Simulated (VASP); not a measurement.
# SiSnGe2 (P-4m2) in VASP: further runs

Runs on SiSnGe2. Level: PBE. Tasks: single point.

Everything below comes from runs of VASP 6.6.1. Logs are shortened: lines on timing, memory, paths and dates and some standing lists are left out, and cuts for length are marked.

**1. The cell of the first run**

The structure is tetragonal, space group P-4m2 (No. 115). Conventional cell: a = 4.166 Å, b = 4.166 Å, c = 5.927 Å, α = 90.00°, β = 90.00°, γ = 90.00°. Si (site symmetry -4m2) has 4 Ge at 2.47 Å within 3.3 Å. Within 3.5 Å of Sn (site symmetry -4m2) lie 4 Ge at 2.64 Å. Within 3.3 Å of Ge (site symmetry 2mm) lie 2 Si at 2.47 Å and 2 Sn at 2.64 Å.

**2. Single point, PBE**

Contents of INCAR:

```
SYSTEM = SiSnGe2
PREC     = Accurate       ! precision mode
ENCUT    = 520            ! plane-wave cutoff, eV
EDIFF    = 1E-7           ! SCF threshold, eV
ISMEAR   = 0              ! smearing method
SIGMA    = 0.1            ! smearing width, eV
LREAL    = .False.        ! projectors in reciprocal space
LASPH    = .True.         ! aspherical terms in the spheres
NELM     = 80             ! most SCF steps
ALGO     = Normal         ! electronic algorithm
ISIF     = 2              ! what is computed and relaxed
LWAVE    = .False.        ! write WAVECAR
LCHARG   = .False.        ! write CHGCAR
GGA      = PE             ! functional
NBANDS   = 31             ! bands
```

Contents of KPOINTS:

```
Automatic mesh
0
Gamma
  6 6 4
  0 0 0
```

Contents of POSCAR:

```
SiSnGe2
1.0
    4.1662342129      0.0000000000      0.0000000000
    0.0000000000      4.1662342129      0.0000000000
    0.0000000000      0.0000000000      5.9266510882
Si Sn Ge
1 1 2
Direct
    0.0000000000      0.0000000000      0.0000000000
    0.5000000000      0.5000000000      0.5000000000
    0.5000000000      0.0000000000      0.7747155819
    0.0000000000      0.5000000000      0.2252844181
```

Potentials or basis: VASP PAW PBE potentials, release 64 (Si, Sn_d, Ge_d).

The run is started by

```bash
$ cat potpaw_PBE.64/Si/POTCAR potpaw_PBE.64/Sn_d/POTCAR potpaw_PBE.64/Ge_d/POTCAR > POTCAR
$ mpirun -np 1 vasp_std > vasp.out
```

OUTCAR:

```text
SYSTEM = SiSnGe2
   PREC = Accurate
   ENCUT = 520
   EDIFF = 1E-7
   ISMEAR = 0
   LREAL = .False.
   LASPH = .True.
   NELM = 80
   ISIF = 2
   GGA = PE

 ion  position               nearest neighbor table
   1  0.000  0.000  0.000-   3 2.47   4 2.47   4 2.47   3 2.47
   2  0.500  0.500  0.500-   3 2.64   4 2.64   3 2.64   4 2.64
   3  0.500  0.000  0.775-   1 2.47   1 2.47   2 2.64   2 2.64
   4  0.000  0.500  0.225-   1 2.47   1 2.47   2 2.64   2 2.64

  LATTYP: Found a simple tetragonal cell.
 ALAT       =     4.1662342129
 C/A-ratio  =     1.4225439054

  Lattice vectors:

 A1 = (   4.1662342129,   0.0000000000,   0.0000000000)
 A2 = (   0.0000000000,   4.1662342129,   0.0000000000)
 A3 = (   0.0000000000,   0.0000000000,   5.9266510882)

Analysis of symmetry for initial positions (statically):
=====================================================================
 Subroutine PRICEL returns:
 Original cell was already a primitive cell.

 Routine SETGRP: Setting up the symmetry group for a
 simple tetragonal supercell.

 Subroutine GETGRP returns: Found  8 space group operations
 (whereof  8 operations were pure point group operations)
 out of a pool of 16 trial point group operations.

The static configuration has the point symmetry D_2d.

Analysis of symmetry for dynamics (positions and initial velocities):
=====================================================================
 Subroutine PRICEL returns:
 Original cell was already a primitive cell.

 Routine SETGRP: Setting up the symmetry group for a
 simple tetragonal supercell.

 Subroutine GETGRP returns: Found  8 space group operations
 (whereof  8 operations were pure point group operations)
 out of a pool of 16 trial point group operations.

The dynamic configuration has the point symmetry D_2d.

 Subroutine INISYM returns: Found  8 space group operations
 (whereof  8 operations are pure point group operations),
 and found     1 'primitive' translations

----------------------------------------------------------------------------------------

                                     Primitive cell

  volume of cell :     102.8719

  direct lattice vectors                    reciprocal lattice vectors
     4.166234213  0.000000000  0.000000000     0.240024912  0.000000000  0.000000000
     0.000000000  4.166234213  0.000000000     0.000000000  0.240024912  0.000000000
     0.000000000  0.000000000  5.926651088     0.000000000  0.000000000  0.168729352

[... 87 lines left out ...]
   EDIFF  = 0.1E-06   stopping-criterion for ELM
   LREAL  =      F    real-space projection
   EDIFFG = 0.1E-05   stopping-criterion for IOM
   NSW    =      0    number of steps for IOM
   IBRION =     -1    ionic relax: 0-MD 1-quasi-New 2-CG
   NFREE  =      0    steps in history (QN), initial steepest desc. (CG)
   ISIF   =      2    stress and relaxation
   ISYM   =      2    0-nonsym 1-usesym 2-fastsym
   POTIM  = 0.5000    time-step for ionic-motion
   TEBEG  =    0.0;   TEEND  =   0.0 temperature during run
   PSTRESS=    0.0 pullay stress
   NELECT =      46.0000    total number of electrons
   NUPDOWN=      -1.0000    fix difference up-down
   EMIN   =  10.00;   EMAX   =-10.00  energy-range for DOS
   EFERMI =   0.00;   METHOD = LEGACY
   ISMEAR =     0;   SIGMA  =   0.10  broadening in eV -4-tet -1-fermi 0-gaus
   EFERMI_NEDOS =   21; number of points for ismear=-14 and -15
   IALGO  =     38    algorithm
   IMIX   =      4    mixing-type and parameters
     AMIX     =   0.40;   BMIX     =  1.00
     AMIX_MAG =   1.60;   BMIX_MAG =  1.00
  volume/ion in A,a.u.               =      25.72       173.55
  Fermi-wavevector in a.u.,A,eV,Ry     =   1.251878  2.365706 21.323017  1.567198
  Thomas-Fermi vector in A             =   2.385804
   LORBIT       =      0    0 simple, 1 ext, 2 COOP (PROOUT), +10 PAW based schemes
   GGA     = PE    functional components
   LHFCALC =     F    Hartree Fock is set to
   AEXX    =    0.0000 exact exchange contribution
   IVDW    =     0    specifies the selected vdW correction
   LEPSILON=     F    determine dielectric tensor
   LRPA    =     F    only Hartree local field effects (RPA)
 non-spin polarized calculation
 Gauss-broadening in eV      SIGMA  =   0.10
  energy-cutoff  :      520.00
  volume of cell :      102.87
 maximum number of plane-waves:      2786
 NGX is ok and might be reduce to    32
   NGX = 15   NGY = 15   NGZ = 23

 number of electron      46.0000017 magnetization

 Free energy of the ion-electron system (eV)
  ---------------------------------------------------
  ext. energy  EPLUGINS =         0.00000000
  ---------------------------------------------------
  free energy    TOTEN  =       -17.98341139 eV

  energy without entropy =      -17.98122062  energy(sigma->0) =      -17.98231600

 E-fermi :   5.1265     XC(G=0):  -9.3450

 val. band max:        5.1190279749   @ k =   0.5000   0.0000   0.5000
 cond. band min:       5.1817570723   @ k =   0.0000   0.0000   0.0000
 fundamental gap:      0.0627290974
 Fermi energy:         5.1264914775

 k-point     1 :       0.0000    0.0000    0.0000
  band No.  band energies     occupation
      1     -19.4247      2.00000
      2     -19.4247      2.00000
      3     -19.4171      2.00000
      4     -19.4114      2.00000
      5     -19.4050      2.00000
      6     -19.4050      2.00000
[... 805 lines left out ...]
     30      11.4489      0.00000
     31      12.0089      0.00000

 [... further k-points ...]

------------------------ aborting loop because EDIFF is reached ----------------------------------------

  FORCE on cell =-STRESS in cart. coord.  units (eV):
  Direction    XX          YY          ZZ          XY          YZ          ZX
  --------------------------------------------------------------------------------------
  -------------------------------------------------------------------------------------
  Total       -0.0167851     -0.0167851     -0.0463099      0.0000000      0.0000000      0.0000000
  in kB       -0.2614196     -0.2614196     -0.7212530      0.0000000      0.0000000      0.0000000
  external PRESSURE =      -0.4146974 kB  Pullay stress =       0.0000000 kB

 VOLUME and BASIS-vectors are now :
 -----------------------------------------------------------------------------
  energy-cutoff  :      520.00
  volume of cell :      102.87
      direct lattice vectors                 reciprocal lattice vectors
     4.166234213  0.000000000  0.000000000     0.240024912  0.000000000  0.000000000
     0.000000000  4.166234213  0.000000000     0.000000000  0.240024912  0.000000000
     0.000000000  0.000000000  5.926651088     0.000000000  0.000000000  0.168729352

 POSITION                                       TOTAL-FORCE (eV/Angst)
 -----------------------------------------------------------------------------------
      0.00000      0.00000      0.00000         0.000000     -0.000000      0.000000
      2.08312      2.08312      2.96333         0.000000      0.000000      0.000000
      2.08312      0.00000      4.59147        -0.000000     -0.000000      0.009389
      0.00000      2.08312      1.33518         0.000000     -0.000000     -0.009389
 -----------------------------------------------------------------------------------
    total drift:                                0.000000      0.000000     -0.000000

  FREE ENERGIE OF THE ION-ELECTRON SYSTEM (eV)
  ---------------------------------------------------
  free  energy   TOTEN  =       -17.9834113864 eV

  energy  without entropy=      -17.9812206219  energy(sigma->0) =      -17.98231600
```

OSZICAR:

```text
N       E                     dE             d eps       ncg     rms          rms(c)
DAV:   1     0.414665510827E+03    0.41467E+03   -0.22917E+04  2125   0.316E+03
DAV:   2     0.582080695409E+02   -0.35646E+03   -0.34152E+03  1860   0.771E+02
DAV:   3    -0.140012694147E+02   -0.72209E+02   -0.71349E+02  2189   0.201E+02
DAV:   4    -0.180859915057E+02   -0.40847E+01   -0.40795E+01  2147   0.550E+01
DAV:   5    -0.181846455066E+02   -0.98654E-01   -0.98649E-01  2236   0.937E+00    0.481E+00
DAV:   6    -0.180380960806E+02    0.14655E+00   -0.12613E-01  2609   0.301E+00    0.285E+00
DAV:   7    -0.179798968094E+02    0.58199E-01   -0.14597E-01  2140   0.275E+00    0.305E-01
DAV:   8    -0.179820288871E+02   -0.21321E-02   -0.17313E-02  2220   0.134E+00    0.150E-01
DAV:   9    -0.179831179700E+02   -0.10891E-02   -0.24104E-03  2121   0.291E-01    0.692E-02
DAV:  10    -0.179833471618E+02   -0.22919E-03   -0.26648E-04  2394   0.125E-01    0.298E-02
DAV:  11    -0.179834075614E+02   -0.60400E-04   -0.81117E-05  2207   0.538E-02    0.711E-03
DAV:  12    -0.179834104602E+02   -0.28988E-05   -0.74948E-06  2246   0.211E-02    0.254E-03
DAV:  13    -0.179834112000E+02   -0.73984E-06   -0.20159E-06  1861   0.904E-03    0.148E-03
DAV:  14    -0.179834113530E+02   -0.15301E-06   -0.83393E-08  1589   0.234E-03    0.588E-04
DAV:  15    -0.179834113864E+02   -0.33346E-07   -0.30994E-08  1253   0.181E-03
   1 F= -.17983411E+02 E0= -.17982316E+02  d E =-.219076E-02
```

Wall time 33 s (1 thread of Intel Xeon 6975P-C (Granite Rapids), shared host); peak memory 0.27 GiB.

Results:

| Quantity | Value |
| --- | --- |
| Free energy | -17.9834 eV |
| Pressure | 0.0 GPa |
| Largest force | 0.009 eV/Å |
| Band gap on the k mesh | zero (band 23 reaches 5.18 eV, above the bottom of band 24 at 5.12 eV) |

Forces on the atoms (eV/Å):
```
Si   0.000  0.000  0.000
Sn   0.000  0.000  0.000
Ge   0.000  0.000  0.009
Ge   0.000  0.000 -0.009
```

Caveat: spin-orbit coupling is left out, which moves the levels of the heavy elements.

**3. Single point, PBE (volume scaled by 0.98, then relaxed in part)**

Contents of INCAR:

```
SYSTEM = SiSnGe2
PREC = Accurate
ENCUT = 520
EDIFF = 1E-7
ISMEAR = -1
SIGMA = 0.15
LREAL = .False.
LASPH = .True.
NELM = 100
ALGO = Normal
ISIF = 2
LWAVE = .False.
LCHARG = .False.
GGA = PE
NBANDS = 31
```

Contents of KPOINTS:

```
regular mesh
0
Gamma
  10 10 8
  0 0 0
```

Contents of POSCAR:

```
SiSnGe2
1.0
    4.1321591572      0.0000000000      0.0000000000
    0.0000000000      4.1321591572      0.0000000000
    0.0000000000      0.0000000000      5.9010812855
Si Sn Ge
1 1 2
Direct
    0.0000000000      0.0000000000      0.0000000000
    0.5000000000      0.5000000000      0.5000000000
    0.5000000000      0.0000000000      0.7751016045
    0.0000000000      0.5000000000      0.2248983955
```

Potentials or basis: VASP PAW PBE potentials, release 64 (Si, Sn_d, Ge_d).

The run is started by

```bash
$ cat potpaw_PBE.64/Si/POTCAR potpaw_PBE.64/Sn_d/POTCAR potpaw_PBE.64/Ge_d/POTCAR > POTCAR
$ mpirun -np 1 vasp_std > vasp.out
```

It took 3 min on 1 thread of Intel Xeon 6975P-C, shared host; peak memory 0.43 GiB.

It converged, with:

* Free energy: -18.0063 eV
* Pressure: 1.1 GPa
* Band gap on the k mesh: zero (band 23 reaches 5.40 eV, above the bottom of band 24 at 5.38 eV)

Levels at points of the mesh, in eV from the Fermi level:
```
           k point  band 19  band 20  band 21  band 22  band 23  band 24  band 25  band 26  band 27  band 28
(0.00, 0.00, 0.00)    -3.04    -3.04    -0.37    -0.13    -0.01    -0.01     0.49     1.00     2.33     2.33
(0.50, 0.00, 0.00)    -6.07    -3.81    -3.51    -2.04    -0.94     1.15     2.51     4.11     4.14     4.41
(0.50, 0.50, 0.00)    -7.55    -3.19    -2.93    -2.93    -2.66     0.36     0.47     0.47     1.27     7.96
(0.00, 0.00, 0.50)    -4.33    -2.52    -2.52    -1.42    -1.42     0.52     1.07     2.28     3.09     5.19
(0.50, 0.00, 0.50)    -6.98    -2.00    -1.47    -1.38    -0.79    -0.02     0.29     2.88     3.32     3.46
(0.50, 0.50, 0.50)    -7.38    -3.72    -3.69    -3.68    -3.68     3.72     3.72     4.04     4.07     4.08
```

Caveat: spin-orbit coupling is left out, which moves the levels of the heavy elements.
